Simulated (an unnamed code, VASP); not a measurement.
## Two plane-wave programs on Hf2Cu

```xyz
15
Lattice="7.1062 -0.0101 -0.6130 -0.0032 7.4030 0.6199 -0.6485 0.6696 5.4362" Properties=species:S:1:pos:R:3 pbc="T T T"
Hf    1.7543    2.0831    2.0270
Hf    5.4997    4.7676    4.5033
Hf    4.0682    4.4884    1.6352
Hf    4.3076    1.8525    3.4882
Hf    2.4658    3.8024    4.5721
Hf    0.1005    4.5783    2.5672
Hf    0.0003    2.2194    4.5858
Hf    2.7591    6.5837    3.5567
Hf    5.7290    1.8377    0.9212
Hf    3.1180    0.0835    0.0769
Cu    0.6452    7.1617    1.8368
Cu    5.2606    6.7178    2.4693
Cu    0.1785    7.1845    4.2919
Cu    5.7370    6.5211    0.0529
Cu    1.6769    4.9120    0.4272
```

Alike in both runs: task single point; functional r2SCAN; k mesh 2 × 3 × 3; occupations gaussian, width 0.1 eV; no spin polarisation.

|  | VASP | unnamed code |
| --- | --- | --- |
| version | VASP 6.6.1 | unnamed code |
| potentials or method | VASP PAW PBE potentials, release 64 (Hf_pv, Cu) | scalar-relativistic, plane waves, PAW |
| plane-wave cutoff (eV) | 520 | 500 |
| valence electrons in the cell | 155 | 355 |

|  | VASP | unnamed code | unnamed code less VASP |
| --- | --- | --- | --- |
| gap on the k mesh at the Fermi level (eV) | none | none | - |
| rms of the force components (eV/Å) | 0.167 | 0.173 | +0.0056 |

VASP's potentials were made for PBE, not for r2SCAN. Atom by atom the forces differ by 0.016 eV/Å (rms over components). A gap of «none» marks a metal or a gap that the smearing closes. VASP's potentials hold 155 valence electrons a cell and the unnamed code's 355, so a difference there can come from the potentials and not from the codes.

The k mesh is coarse, so the values compare programs but aren't converged. Neither program's run includes spin-orbit coupling.

How long it took:

|  | VASP | unnamed code |
| --- | --- | --- |
| wall time | not given | 187 s |
| run on | 1 core | 2 threads |
| processor | Intel Xeon 6975P-C (Granite Rapids) | Arm Neoverse V1 |
| launch command | `mpirun -np 1 vasp_std > vasp.out` | `dft run input.yaml --threads 2 --pin off --max-ram 5120MiB --backend cpu --events-out ev --progress --plain --runs-dir out` |

Each run was timed once on a shared host, so it is rough. A run may also have computed things that aren't shown. The unnamed code was a development build. These times show the scale of the cost.
